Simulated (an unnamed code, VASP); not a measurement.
**TiBr2F in VASP and in the unnamed code**

File INCAR:

```
SYSTEM = TiBr2F
  ALGO = Fast
  EDIFF = 1E-7
  ENCUT = 520
  GGA = PE
  ISIF = 2
  ISMEAR = 0
  ISPIN = 2
  LASPH = .TRUE.
  LCHARG = .FALSE.
  LMAXMIX = 4
  LORBIT = 11
  LREAL = .FALSE.
  LWAVE = .FALSE.
  MAGMOM = 1 0 0 0
  NBANDS = 28
  NELM = 150
  PREC = Accurate
  SIGMA = 0.1
```

The input KPOINTS:

```
k-points
0
G
  6 6 2
  0 0 0
```

POSCAR

```
TiBr2F
1.0
    4.1006777500      0.0000000000      0.0000000000
   -2.0503388700      3.5512911000      0.0000000000
    0.0000000000      0.0000000000      7.9919012400
Ti Br F
1 2 1
Direct
    0.0000000000      0.0000000000      0.0000000000
    0.0000000000      0.0000000000      0.6546371200
    0.0000000000      0.0000000000      0.3453628800
    0.0000000000      0.0000000000      0.5000000000
```

Input for the unnamed code:

```yaml
crystal:
  lattice:
    - [4.10067775, 0.0, 0.0]
    - [-2.05033887, 3.5512911, 0.0]
    - [0.0, 0.0, 7.99190124]
  atoms:
    - { symbol: Ti, position: [0.0, 0.0, 0.0], spin: 1.0 }
    - { symbol: Br, position: [0.0, 0.0, 0.65463712] }
    - { symbol: Br, position: [0.0, 0.0, 0.34536288] }
    - { symbol: F, position: [0.0, 0.0, 0.5] }
basis:
  ecutwfc: 420
kpoints:
  mp_grid: { grid: [6, 6, 2] }
hamiltonian:
  xc: pbe
scf:
  occupations: { method: gaussian, width: 0.1 }
  lower_state_search: "off"
output:
  forces: true
  stress: true
  eigenvalues: true
  populations: true
magnetization:
  spin_polarized: true
```

Alike in both runs: task single point; functional PBE; k mesh 6 × 6 × 2; occupations gaussian, width 0.1 eV; collinear spin.

|  | VASP | unnamed code |
| --- | --- | --- |
| version | VASP 6.6.1 | unnamed code |
| potentials or method | VASP PAW PBE potentials, release 64 (Ti_sv, Br, F) | scalar-relativistic, plane waves, PAW |
| plane-wave cutoff (eV) | 520 | 420 |
| valence electrons in the cell | 33 | 33 |

The unnamed code gave:

* gap on the k mesh at the Fermi level (eV): none
* rms of the force components (eV/Å): 29.395
* net moment per atom (μB): 0.69
* size of the moment on the site where the two differ most (μB): 0.00

Task: What did VASP give for the same quantities?

Result: gap on the k mesh at the Fermi level (eV): none; rms of the force components (eV/Å): 28.183; net moment per atom (μB): 0.69; size of the moment on the site where the two differ most (μB): 0.04.

Site moments also hang on the region over which each program counts them. Atom by atom the forces differ by 1.212 eV/Å (rms over components). A gap of «none» marks a metal or a gap that the smearing closes. With one functional, cell and mesh, what is left measures potentials, basis and numerics.

The k mesh is coarse, so the values compare programs but aren't converged.

Run times:

|  | VASP | unnamed code |
| --- | --- | --- |
| wall time | not given | 42 s |
| run on | 1 core | 1 thread |
| processor | virtual AMD Turin | Intel Xeon at 2.5 GHz (Skylake/Cascade Lake) |
| launch command | `mpirun -np 1 vasp_std > vasp.out` | `dft run input.yaml --threads 1 --pin off --max-ram 2560MiB --backend cpu --events-out ev --progress --plain --runs-dir out` |

Each run was timed once on a host shared with other jobs, which can slow it. A run may also have computed things that aren't shown. The unnamed code was a development build. These times show the scale of the cost.
